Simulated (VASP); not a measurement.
# C (Pm-3n) in VASP: a series of runs, part 2 of 2

VASP 6.6.1. The steps go on from the part before.

### Step 3. Relaxation of cell and atoms, LDA

This run uses another cell than the first one, of 6.62 Å³/atom.

The input, INCAR:

```
PREC     = Accurate       # precision mode
ENCUT    = 600            # plane-wave cutoff, eV
EDIFF    = 1E-7           # SCF threshold, eV
ISMEAR   = -1             # smearing method
SIGMA    = 0.1            # smearing width, eV
LREAL    = F              # projectors in reciprocal space
LASPH    = T              # aspherical terms in the spheres
NELM     = 120            # most SCF steps
ALGO     = Normal         # electronic algorithm
ISIF     = 3              # what is computed and relaxed
LWAVE    = F              # write WAVECAR
LCHARG   = F              # write CHGCAR
IBRION   = 2              # ionic algorithm
NSW      = 80             # ionic steps
EDIFFG   = -0.01          # ionic threshold
GGA_COMPAT= F            
NELMIN   = 4
```

The input, KPOINTS:

```
regular mesh
0
Gamma
  7 7 7
```

The input, POSCAR:

```
C
1.0
    3.7546000832      0.0000000000      0.0000000000
    0.0000000000      3.7546000832      0.0000000000
    0.0000000000      0.0000000000      3.7546000832
C
8
Direct
    0.0000000000      0.0000000000      0.0000000000
    0.5000000000      0.5000000000      0.5000000000
    0.2500000000      0.0000000000      0.5000000000
    0.7500000000      0.0000000000      0.5000000000
    0.5000000000      0.2500000000      0.0000000000
    0.5000000000      0.7500000000      0.0000000000
    0.0000000000      0.5000000000      0.2500000000
    0.0000000000      0.5000000000      0.7500000000
```

Potentials or basis: VASP PAW LDA potentials, release 64 (C).

Command:

```sh
$ cat potpaw_LDA.64/C/POTCAR > POTCAR
$ mpirun -np 1 vasp_std > vasp.out
```

OUTCAR:

```text
PREC = Accurate
   ENCUT = 600
   EDIFF = 1E-7
   ISMEAR = -1
   LREAL = F
   LASPH = T
   NELM = 120
   ISIF = 3
   IBRION = 2
   NSW = 80
   EDIFFG = -0.01
   NELMIN = 4

 ion  position               nearest neighbor table
   1  0.000  0.000  0.000-
   2  0.500  0.500  0.500-
   3  0.250  0.000  0.500-   4 1.88   4 1.88
   4  0.750  0.000  0.500-   3 1.88   3 1.88
   5  0.500  0.250  0.000-   6 1.88   6 1.88
   6  0.500  0.750  0.000-   5 1.88   5 1.88
   7  0.000  0.500  0.250-   8 1.88   8 1.88
   8  0.000  0.500  0.750-   7 1.88   7 1.88

  LATTYP: Found a simple cubic cell.
 ALAT       =     3.7546000832

  Lattice vectors:

[... 193 lines left out ...]
  Direction    XX          YY          ZZ          XY          YZ          ZX
  --------------------------------------------------------------------------------------
  -------------------------------------------------------------------------------------
  Total        2.0729046      2.0729046      2.0729046      0.0000000     -0.0000000      0.0000000
  in kB       62.7478474     62.7478474     62.7478474      0.0000000     -0.0000000      0.0000000
  external PRESSURE =      62.7478474 kB  Pullay stress =       0.0000000 kB
[... 71 lines left out ...]
--------------------------------------- Ionic step        3  -------------------------------------------

 number of electron      32.0000000 magnetization

 Free energy of the ion-electron system (eV)
  ---------------------------------------------------
  ext. energy  EPLUGINS =         0.00000000
  ---------------------------------------------------
  free energy    TOTEN  =       -44.37898890 eV

  energy without entropy =      -44.29229019  energy(sigma->0) =      -44.33563955

 E-fermi :   8.5855     XC(G=0): -13.1146

 val. band max:        8.5833722952   @ k =   0.2857   0.2857   0.1429
 cond. band min:       8.6051185322   @ k =   0.4286   0.0000   0.0000
 fundamental gap:      0.0217462370
 Fermi energy:         8.5855381074

 k-point     1 :       0.0000    0.0000    0.0000
  band No.  band energies     occupation
      1     -11.0216      2.00000
      2      -3.0386      2.00000
      3      -3.0386      2.00000
      4      -3.0148      2.00000
      5      -1.8830      2.00000
      6      -1.8830      2.00000
[... 504 lines left out ...]
  FREE ENERGIE OF THE ION-ELECTRON SYSTEM (eV)
  ---------------------------------------------------
  free  energy   TOTEN  =       -44.3789888980 eV

  energy  without entropy=      -44.2922901924  energy(sigma->0) =      -44.33563955

 reached required accuracy - stopping structural energy minimisation
```

OSZICAR:

```text
N       E                     dE             d eps       ncg     rms          rms(c)
DAV:   1     0.832076257720E+02    0.83208E+02   -0.18212E+04   840   0.165E+03
DAV:   2    -0.313090896574E+02   -0.11452E+03   -0.10421E+03   946   0.237E+02
DAV:   3    -0.440380685827E+02   -0.12729E+02   -0.11925E+02  1256   0.534E+01
DAV:   4    -0.443906949630E+02   -0.35263E+00   -0.34274E+00  1190   0.900E+00
[... 19 lines left out ...]
DAV:   2    -0.443791871574E+02    0.48329E-03   -0.97660E-04  1182   0.201E-01    0.886E-02
DAV:   3    -0.443789900718E+02    0.19709E-03   -0.39925E-04   910   0.120E-01    0.704E-03
DAV:   4    -0.443789894887E+02    0.58314E-06   -0.43226E-06  1270   0.129E-02    0.568E-03
DAV:   5    -0.443789889022E+02    0.58648E-06   -0.20621E-07   736   0.422E-03    0.624E-04
DAV:   6    -0.443789888980E+02    0.42371E-08   -0.23488E-08   655   0.117E-03
   3 F= -.44378989E+02 E0= -.44335640E+02  d E =-.331371E-01
```

CONTCAR:

```text
C
   1.00000000000000
     3.7951190425584751   -0.0000000000000000    0.0000000000000000
     0.0000000000000000    3.7951190425584751   -0.0000000000000000
    -0.0000000000000000   -0.0000000000000000    3.7951190425584751
  C
     8
Direct
     0.0000000000000000    0.0000000000000000    0.0000000000000000
     0.5000000000000000    0.5000000000000000    0.5000000000000000
     0.2500000000000000    0.0000000000000000    0.5000000000000000
     0.7500000000000000    0.0000000000000000    0.5000000000000000
     0.5000000000000000    0.2500000000000000    0.0000000000000000
     0.5000000000000000    0.7500000000000000    0.0000000000000000
     0.0000000000000000    0.5000000000000000    0.2500000000000000
     0.0000000000000000    0.5000000000000000    0.7500000000000000

  0.00000000E+00  0.00000000E+00  0.00000000E+00
  0.00000000E+00  0.00000000E+00  0.00000000E+00
  0.00000000E+00  0.00000000E+00  0.00000000E+00
  0.00000000E+00  0.00000000E+00  0.00000000E+00
  0.00000000E+00  0.00000000E+00  0.00000000E+00
  0.00000000E+00  0.00000000E+00  0.00000000E+00
  0.00000000E+00  0.00000000E+00  0.00000000E+00
  0.00000000E+00  0.00000000E+00  0.00000000E+00
```

It took 44 s on 1 thread of Intel Xeon 8481C, shared host; peak memory 0.15 GiB.

What came out:

```yaml
Free_energy: -44.3790 eV
Relaxed_volume: 6.83 Å³/atom
Relaxed_cell: a = 3.795 Å, b = 3.795 Å, c = 3.795 Å, α = 90.00°, β = 90.00°, γ = 90.00°
Space_group_after_relaxing_to_0.1_Å: Pm-3n (No. 223)
Energy_gained_by_relaxing: 4.1 meV/atom
Ionic_steps: 3
Pressure_after_relaxing: 0.0 GPa
Band_gap_on_the_k_mesh: zero (bands 16 and 17 overlap by 2.38 eV)
```

The path:
| step | energy change (eV) | largest force (eV/Å) | pressure (GPa) | volume (Å³) |
| --- | --- | --- | --- | --- |
| 1 | 0.0000 | 0.0000 | 6.27 | 52.93 |
| 2 | -0.0323 | 0.0000 | -0.92 | 54.94 |
| 3 | -0.0331 | 0.0000 | 0.01 | 54.66 |

Final structure:
```
C
1.0
     3.79512    0.00000    0.00000
     0.00000    3.79512    0.00000
     0.00000    0.00000    3.79512
C
8
Direct
  0.00000 0.00000 0.00000
  0.50000 0.50000 0.50000
  0.25000 0.00000 0.50000
  0.75000 0.00000 0.50000
  0.50000 0.25000 0.00000
  0.50000 0.75000 0.00000
  0.00000 0.50000 0.25000
  0.00000 0.50000 0.75000
```

Levels at points of the mesh, in eV from the Fermi level:
| k point | band 14 | band 15 | band 16 | band 17 | band 18 | band 19 |
| --- | --- | --- | --- | --- | --- | --- |
| (0.00, 0.00, 0.00) | -2.77 | -2.77 | -2.77 | -1.27 | -1.27 | -1.27 |

The gap in the log of VASP goes by the Fermi energy; the results here count the filled bands.